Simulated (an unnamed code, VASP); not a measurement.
**One calculation of MgSn4N, two programs**

```
Mg Sn N
1.0
     4.67555    0.00000    0.00000
     0.00000    4.67555    0.00000
     0.00000    0.00000    6.64297
Mg Sn N
1 4 1
Direct
  0.00000 0.00000 0.00000
  0.50000 0.00000 0.71552
  0.00000 0.50000 0.28448
  0.50000 0.00000 0.28448
  0.00000 0.50000 0.71552
  0.50000 0.50000 0.50000
```

Change from the starting cell: species swapped into the Na4TeSe type (P4/mmm, No. 123).

Alike in both runs: functional PBE; k mesh 4 × 4 × 4; occupations gaussian, width 0.1 eV; no spin polarisation.

The unnamed code relaxed the structure, and its values are those at the end. VASP's run is a single point on that final structure, the one shown.

|  | VASP | unnamed code |
| --- | --- | --- |
| version | VASP 6.6.1 | unnamed code |
| potentials or method | VASP PAW PBE potentials, release 64 (Mg, Sn_d, N) | scalar-relativistic, plane waves, PAW |
| plane-wave cutoff (eV) | 520 | 420 |
| valence electrons in the cell | 63 | 71 |

|  | VASP | unnamed code | unnamed code less VASP |
| --- | --- | --- | --- |
| gap on the k mesh at the Fermi level (eV) | none | none | - |
| pressure (GPa) | -0.1 | 0.0 | +0.09 |
| rms of the force components (eV/Å) | 0.005 | 0.000 | -0.0047 |

A gap of «none» marks a metal or a gap that the smearing closes. VASP's potentials hold 63 valence electrons a cell and the unnamed code's 71, so a difference there can come from the potentials and not from the codes.

How long it took:

- unnamed code: 107 s of wall time on 1 thread of an Intel Xeon at 2.5 GHz (Skylake/Cascade Lake), started by `dft run input.yaml --threads 1 --pin off --max-ram 2560MiB --backend cpu --events-out ev --progress --plain --runs-dir out`.

Each time is that of a single run on a shared host, so it is rough. The unnamed code's time covers its whole relaxation, of 6 steps. The unnamed code was a development build.
